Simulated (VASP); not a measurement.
Crystal: Ga2SnO4.

```
Ga Sn O
1.0
     3.00091    0.00000    0.00000
    -1.50045    2.59886    0.00000
     0.00000    0.00000   12.01738
Ga Sn O
2 1 4
Direct
  0.00000 0.00000 0.77320
  0.66667 0.33333 0.23121
  0.00000 0.00000 0.52245
  0.00000 0.00000 0.34562
  0.66667 0.33333 0.65714
  0.66667 0.33333 0.88393
  0.00000 0.00000 0.12046
```

The cell was generated, and may not be a known phase.

| Quantity | Value |
| --- | --- |
| Program | VASP 6.6.1 |
| Task | relaxation of cell and atoms |
| Functional | PBE |
| Potentials or basis | VASP PAW PBE potentials, release 64 (Ga_d, Sn_d, O) |
| Cutoff | 600 eV |
| k mesh | 5 × 5 × 1 |
| Occupations | gaussian, width 0.15 eV |
| Spin | no spin polarisation |

At the start: pressure -4.8 GPa; volume 13.39 Å³/atom.

Q: How do energy, volume and symmetry change on relaxing?

A: Over 8 steps the energy falls by 351.9 meV/atom and the volume is 13.19 Å³/atom (-1.5 %); space group P3m1 (No. 156, to 0.1 Å) before and after.

The path:
```
step  energy change (eV)  largest force (eV/Å)  pressure (GPa)  volume (Å³)
   1              0.0000                5.3914           -4.80        93.72
   2             -2.2441                1.2764            6.77        88.32
   3             -2.2609                1.4759            5.40        88.69
   4             -2.4103                0.8237           -0.43        93.42
   5             -2.4534                0.4631            1.09        91.83
   6             -2.4600                0.2120           -0.95        92.92
   7             -2.4615                0.1363           -0.38        92.59
   8             -2.4630                0.0321           -0.07        92.35
```

Final structure:
```xyz
7
Lattice="3.0075 0.0000 0.0000 -1.5037 2.6046 0.0000 0.0000 0.0000 11.7902" Properties=species:S:1:pos:R:3 pbc="T T T"
Ga    0.0000    0.0000    9.3965
Ga    1.5037    0.8682    2.5666
Sn    0.0000    0.0000    6.0626
O     0.0000    0.0000    3.9574
O     1.5037    0.8682    7.8036
O     1.5037    0.8682   10.2415
O     0.0000    0.0000    1.6386
```

Caveat: the k points lie up to 0.53 Å⁻¹ apart in the final cell; the relaxation stopped at a loose force limit of 0.08 eV/Å, so its end isn't a converged minimum.

Timing: the PBE cell relaxation behind this (7 atoms in its input) needed 2.9 min (wall time) on one MPI rank of Intel Xeon (Emerald Rapids). The command was `mpirun -np 1 vasp_std > vasp.out`. The host was shared, so the time is rough.
